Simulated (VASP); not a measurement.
Here is a VASP 6.6.1 calculation.

Contents of INCAR:

```
SYSTEM = InP
PREC = Accurate
ENCUT = 520
EDIFF = 1E-6
ISMEAR = -1
SIGMA = 0.02
LREAL = .False.
LASPH = .True.
NELM = 80
ALGO = Normal
ISIF = 2
LWAVE = .False.
LCHARG = .False.
LDIPOL = .True.
IDIPOL = 3
DIPOL = 0.5 0.5 0.500
GGA = PE
NBANDS = 26
```

Contents of KPOINTS:

```
Automatic mesh
0
Gamma
  6 5 1
  0 0 0
```

File POSCAR:

```
InP
1.0
    4.2139839875      0.0000000000      0.0000000000
    0.0000000000      5.9594733068      0.0000000000
    0.0000000000      0.0000000000     18.1070000000
In P
2 2
Direct
    0.0000000000      0.8387056235      0.4819132751
    0.5000000000      0.3386898689      0.5180837865
    0.5000000000      0.6613020519      0.4289286219
    0.0000000000      0.1613024556      0.5710743165
```

Potentials or basis: VASP PAW PBE potentials, release 64 (In_d, P).

The run is started by

```bash
$ cat potpaw_PBE.64/In_d/POTCAR potpaw_PBE.64/P/POTCAR > POTCAR
$ mpirun -np 1 vasp_std > vasp.out
```

Question: Estimate the band gap on the k mesh.

Answer: 1.83 eV.

Question: What does it give for the largest force?

Answer: 0.006 eV/Å.

Forces on the atoms (eV/Å):
```
In   0.000  0.000  0.000
In   0.000  0.001  0.000
P    0.000  0.000  0.006
P    0.000  0.000 -0.006
```

Caveat: spin-orbit coupling is left out, which moves the levels of the heavy elements.

Time and hardware: the PBE single point behind this (4 atoms in its input) took 9.7 min on one MPI rank of Intel Xeon 8259CL. The host was shared, so the time is rough.
